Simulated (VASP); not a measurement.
# FeO (Fm-3m) in VASP: further runs, part 2 of 2

VASP 6.6.1.

## Step 3: Single point, PBEsol+U, collinear spin, ferromagnetic start

INCAR

```
PREC     = Accurate       # precision mode
ENCUT    = 600            # plane-wave cutoff, eV
EDIFF    = 1E-6           # SCF threshold, eV
ISMEAR   = 0              # smearing method
SIGMA    = 0.05           # smearing width, eV
LREAL    = F              # projectors in reciprocal space
LASPH    = T              # aspherical terms in the spheres
NELM     = 200            # most SCF steps
ALGO     = Normal         # electronic algorithm
ISIF     = 2              # what is computed and relaxed
LWAVE    = F              # write WAVECAR
LCHARG   = F              # write CHGCAR
ISPIN    = 2              # spin polarisation
MAGMOM   = 1 0            # initial moments
LORBIT   = 11             # projections on sites
NUPDOWN  = 1.0            # fixed moment
LMAXMIX  = 4              # l up to which the mixer works
LDAU     = T              # DFT+U
LDAUTYPE = 2            
LDAUL    = 2 -1           # shell
LDAUU    = 7 0            # U, eV
LDAUJ    = 0 0          
LDAUPRINT= 1            
GGA      = PS             # functional
NBANDS   = 18             # bands
GGA_COMPAT= F
```

KPOINTS

```
Automatic mesh
0
Gamma
  8 8 8
```

POSCAR

```
FeO
1.0
    0.0000000000      2.1554001600      2.1554001600
    2.1554001600      0.0000000000      2.1554001600
    2.1554001600      2.1554001600      0.0000000000
Fe O
1 1
Direct
    0.0000000000      0.0000000000      0.0000000000
    0.5000000000      0.5000000000      0.5000000000
```

Potentials or basis: VASP PAW PBE potentials, release 64 (Fe, O).

The run is started by

```
cat potpaw_PBE.64/Fe/POTCAR potpaw_PBE.64/O/POTCAR > POTCAR
mpirun -np 1 vasp_std > vasp.out
```

OUTCAR:

```text
PREC = Accurate
   ENCUT = 600
   EDIFF = 1E-6
   ISMEAR = 0
   LREAL = F
   LASPH = T
   NELM = 200
   ISIF = 2
   ISPIN = 2
   LORBIT = 11
   NUPDOWN = 1.0
   GGA = PS

 ion  position               nearest neighbor table
   1  0.000  0.000  0.000-   2 2.16   2 2.16   2 2.16   2 2.16   2 2.16   2 2.16
   2  0.500  0.500  0.500-   1 2.16   1 2.16   1 2.16   1 2.16   1 2.16   1 2.16

  LATTYP: Found a face centered cubic cell.
 ALAT       =     4.3108003200

  Lattice vectors:

 A1 = (   0.0000000000,   2.1554001600,   2.1554001600)
 A2 = (   2.1554001600,   0.0000000000,   2.1554001600)
 A3 = (   2.1554001600,   2.1554001600,   0.0000000000)

Analysis of symmetry for initial positions (statically):
=====================================================================
 Subroutine PRICEL returns:
 Original cell was already a primitive cell.

 Routine SETGRP: Setting up the symmetry group for a
 face centered cubic supercell.

 Subroutine GETGRP returns: Found 48 space group operations
 (whereof 48 operations were pure point group operations)
 out of a pool of 48 trial point group operations.

The static configuration has the point symmetry O_h .

Analysis of symmetry for dynamics (positions and initial velocities):
=====================================================================
 Subroutine PRICEL returns:
 Original cell was already a primitive cell.

 Routine SETGRP: Setting up the symmetry group for a
 face centered cubic supercell.

 Subroutine GETGRP returns: Found 48 space group operations
 (whereof 48 operations were pure point group operations)
 out of a pool of 48 trial point group operations.

The dynamic configuration has the point symmetry O_h .

Analysis of structural, dynamic, and magnetic symmetry:
=====================================================================
 Subroutine PRICEL returns:
 Original cell was already a primitive cell.

 Routine SETGRP: Setting up the symmetry group for a
 face centered cubic supercell.

 Subroutine GETGRP returns: Found 48 space group operations
 (whereof 48 operations were pure point group operations)
 out of a pool of 48 trial point group operations.

The overall configuration has the point symmetry O_h .

 Subroutine INISYM returns: Found 48 space group operations
 (whereof 48 operations are pure point group operations),
 and found     1 'primitive' translations

----------------------------------------------------------------------------------------

                                     Primitive cell

  volume of cell :      20.0269

  direct lattice vectors                    reciprocal lattice vectors
     0.000000000  2.155400160  2.155400160    -0.231975486  0.231975486  0.231975486
[... 108 lines left out ...]
  Fermi-wavevector in a.u.,A,eV,Ry     =   1.452935  2.745650 28.722183  2.111021
  Thomas-Fermi vector in A             =   2.570260
   LORBIT       =     11    0 simple, 1 ext, 2 COOP (PROOUT), +10 PAW based schemes
 LDA+U is selected, type is set to LDAUTYPE =  2
   angular momentum for each species LDAUL =     2   -1
   U (eV)           for each species LDAUU =   7.0  0.0
   J (eV)           for each species LDAUJ =   0.0  0.0
   GGA     = PS    functional components
   LHFCALC =     F    Hartree Fock is set to
   AEXX    =    0.0000 exact exchange contribution
   IVDW    =     0    specifies the selected vdW correction
   LEPSILON=     F    determine dielectric tensor
   LRPA    =     F    only Hartree local field effects (RPA)
 spin polarized calculation
 Gauss-broadening in eV      SIGMA  =   0.05
  energy-cutoff  :      600.00
  volume of cell :       20.03
 maximum number of plane-waves:       692
   NGX = 13   NGY = 13   NGZ = 13

atom =   1  type =  1  l = 2

 onsite density matrix

spin component  1

  0.9760  0.0000 -0.0000 -0.0000 -0.0000
  0.0000  0.9760 -0.0000  0.0000  0.0000
 -0.0000 -0.0000  0.4071 -0.0000 -0.0000
 -0.0000  0.0000 -0.0000  0.9760 -0.0000
 -0.0000  0.0000 -0.0000 -0.0000  0.4071

spin component  2

  0.8189 -0.0000  0.0000  0.0000  0.0000
 -0.0000  0.8189  0.0000  0.0000 -0.0000
  0.0000  0.0000  0.0855  0.0000  0.0000
  0.0000  0.0000  0.0000  0.8189 -0.0000
  0.0000 -0.0000  0.0000 -0.0000  0.0855

 occupancies and eigenvectors

  o =  0.0855  v =  0.0000  0.0000  0.0000  0.0000  0.0000  0.0000 -0.0000  0.0190  0.0000 -0.9998      0.0000  0.0000  0.0000  0.0000  0.0000  0.0000  0.0000  0.0000  0.0000  0.0000
  o =  0.0855  v =  0.0000  0.0000  0.0000  0.0000  0.0000  0.0000  0.0000 -0.9998  0.0000 -0.0190      0.0000  0.0000  0.0000  0.0000  0.0000  0.0000  0.0000  0.0000  0.0000  0.0000
  o =  0.4071  v =  0.0000  0.0000 -0.9979  0.0000 -0.0645  0.0000  0.0000  0.0000  0.0000  0.0000      0.0000  0.0000  0.0000  0.0000  0.0000  0.0000  0.0000  0.0000  0.0000  0.0000
  o =  0.4071  v =  0.0000 -0.0000 -0.0645 -0.0000  0.9979  0.0000  0.0000  0.0000  0.0000  0.0000      0.0000  0.0000  0.0000  0.0000  0.0000  0.0000  0.0000  0.0000  0.0000  0.0000
  o =  0.8189  v =  0.0000  0.0000  0.0000  0.0000  0.0000  0.0000 -0.3176 -0.0000  0.9482 -0.0000      0.0000  0.0000  0.0000  0.0000  0.0000  0.0000  0.0000  0.0000  0.0000  0.0000
  o =  0.8189  v =  0.0000  0.0000  0.0000  0.0000  0.0000  0.0000  0.9482  0.0000  0.3176 -0.0000      0.0000  0.0000  0.0000  0.0000  0.0000  0.0000  0.0000  0.0000  0.0000  0.0000
  o =  0.8189  v =  0.0000  0.0000  0.0000  0.0000  0.0000  1.0000  0.0000  0.0000  0.0000  0.0000      0.0000  0.0000  0.0000  0.0000  0.0000  0.0000  0.0000  0.0000  0.0000  0.0000
  o =  0.9760  v =  1.0000  0.0000  0.0000  0.0000  0.0000  0.0000  0.0000  0.0000  0.0000  0.0000      0.0000  0.0000  0.0000  0.0000  0.0000  0.0000  0.0000  0.0000  0.0000  0.0000
  o =  0.9760  v =  0.0000  0.9558  0.0000 -0.2941  0.0000  0.0000  0.0000  0.0000  0.0000  0.0000      0.0000  0.0000  0.0000  0.0000  0.0000  0.0000  0.0000  0.0000  0.0000  0.0000
  o =  0.9760  v =  0.0000  0.2941 -0.0000  0.9558  0.0000  0.0000  0.0000  0.0000  0.0000  0.0000      0.0000  0.0000  0.0000  0.0000  0.0000  0.0000  0.0000  0.0000  0.0000  0.0000

 number of electron      13.9999998 magnetization       1.0000000

 Free energy of the ion-electron system (eV)
  ---------------------------------------------------
  ext. energy  EPLUGINS =         0.00000000
  ---------------------------------------------------
  free energy    TOTEN  =        -9.83594256 eV

  energy without entropy =       -9.82542697  energy(sigma->0) =       -9.83068477

 E-fermi :   3.6993     XC(G=0): -12.4061

 val. band max:        5.2749993049   @ k =  -0.2500   0.3750   0.1250
 cond. band min:       3.7022246361   @ k =   0.3750   0.3750   0.0000
 fundamental gap:     -1.5727746688
 Fermi energy:         5.3074850909

 spin component 1

 k-point     1 :       0.0000    0.0000    0.0000
  band No.  band energies     occupation
      1     -14.7682      1.00000
      2       0.5107      1.00000
      3       0.5107      1.00000
      4       0.5107      1.00000
      5       2.0446      1.00000
      6       2.0446      1.00000
[... 1001 lines left out ...]
     17      32.7452      0.00000
     18      34.5326      0.00000

 [... further k-points ...]
[... 5 lines left out ...]
  --------------------------------------------------------------------------------------
  -------------------------------------------------------------------------------------
  Total       -3.3139694     -3.3139694     -3.3139694      0.0000000      0.0000000     -0.0000000
  in kB     -265.1217443   -265.1217443   -265.1217443      0.0000000      0.0000000     -0.0000000
  external PRESSURE =    -265.1217443 kB  Pullay stress =       0.0000000 kB

 VOLUME and BASIS-vectors are now :
 -----------------------------------------------------------------------------
  energy-cutoff  :      600.00
  volume of cell :       20.03
      direct lattice vectors                 reciprocal lattice vectors
     0.000000000  2.155400160  2.155400160    -0.231975486  0.231975486  0.231975486
     2.155400160  0.000000000  2.155400160     0.231975486 -0.231975486  0.231975486
     2.155400160  2.155400160  0.000000000     0.231975486  0.231975486 -0.231975486

 POSITION                                       TOTAL-FORCE (eV/Angst)
 -----------------------------------------------------------------------------------
      0.00000      0.00000      0.00000        -0.000000     -0.000000     -0.000000
      2.15540      2.15540      2.15540         0.000000      0.000000      0.000000
 -----------------------------------------------------------------------------------
    total drift:                                0.000000     -0.000000     -0.000000

  FREE ENERGIE OF THE ION-ELECTRON SYSTEM (eV)
  ---------------------------------------------------
  free  energy   TOTEN  =        -9.8359425649 eV

  energy  without entropy=       -9.8254269749  energy(sigma->0) =       -9.83068477

 total charge

# of ion       s       p       d       tot
------------------------------------------
    1        0.266   0.330   6.342   6.938
    2        1.539   3.391   0.000   4.931
--------------------------------------------------
tot          1.806   3.721   6.342  11.869

 magnetization (x)

# of ion       s       p       d       tot
------------------------------------------
    1        0.013   0.005   1.112   1.130
    2       -0.000  -0.101   0.000  -0.102
--------------------------------------------------
tot          0.013  -0.097   1.112   1.028
```

It took 21 s on 1 thread of Intel Xeon (Emerald Rapids), shared host; peak memory 0.16 GiB.

What came out:

```yaml
Free_energy: -9.8359 eV
Pressure: -26.5 GPa
Net_moment: 1.00 μB per cell
Site_moments: Fe +1.13; O -0.10 μB
Valence_electrons_inside_the_program's_atomic_spheres: Fe 6.94; O 4.93
```

Eigenvalues of the final occupation matrices:
```csv
site,spin,trace,eigenvalues
site 1 d,1,3.74,0.41 0.41 0.98 0.98 0.98
site 1 d,2,2.63,0.09 0.09 0.82 0.82 0.82
```

Caveat: the cell stands under tension; the PAW data sets were made with another functional, which shifts forces and pressure a little; the total moment is fixed, so each spin has its own Fermi level and the state may be an excited one; a cell with one magnetic atom can't hold antiferromagnetic order, which such compounds often take. The state reached can hang on the start; a lower one may exist.
